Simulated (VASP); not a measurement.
Here is a VASP 6.6.1 calculation.

File INCAR:

```
PREC = Accurate
ENCUT = 500
EDIFF = 1E-6
ISMEAR = 0
SIGMA = 0.01
LREAL = F
LASPH = T
NELM = 120
ALGO = Normal
ISIF = 2
LWAVE = F
LCHARG = F
GGA = CA
NBANDS = 11
GGA_COMPAT = F
```

File KPOINTS:

```
Automatic mesh
0
Gamma
  7 7 7
```

POSCAR

```
AlAs
1.0
    0.0000000000      2.8304000000      2.8304000000
    2.8304000000      0.0000000000      2.8304000000
    2.8304000000      2.8304000000      0.0000000000
Al As
1 1
Direct
    0.0000000000      0.0000000000      0.0000000000
    0.2500000000      0.2500000000      0.2500000000
```

Potentials or basis: VASP PAW LDA potentials, release 64 (Al, As).

Run with:

```sh
$ cat potpaw_LDA.64/Al/POTCAR potpaw_LDA.64/As/POTCAR > POTCAR
$ mpirun -np 1 vasp_std > vasp.out
```

Estimate the band gap on the k mesh.

1.45 eV, indirect (least direct gap 1.88 eV).

What does it give for the pressure?

-0.9 GPa.

A k mesh can miss the band edges. A hybrid or GW would open this gap; LDA tends to underestimate it.

Time and hardware: the LDA single point behind this (2 atoms in its input) took 8.1 s of wall time on one MPI rank of Intel Xeon 6975P-C. The host was shared with other jobs, which can slow a run.
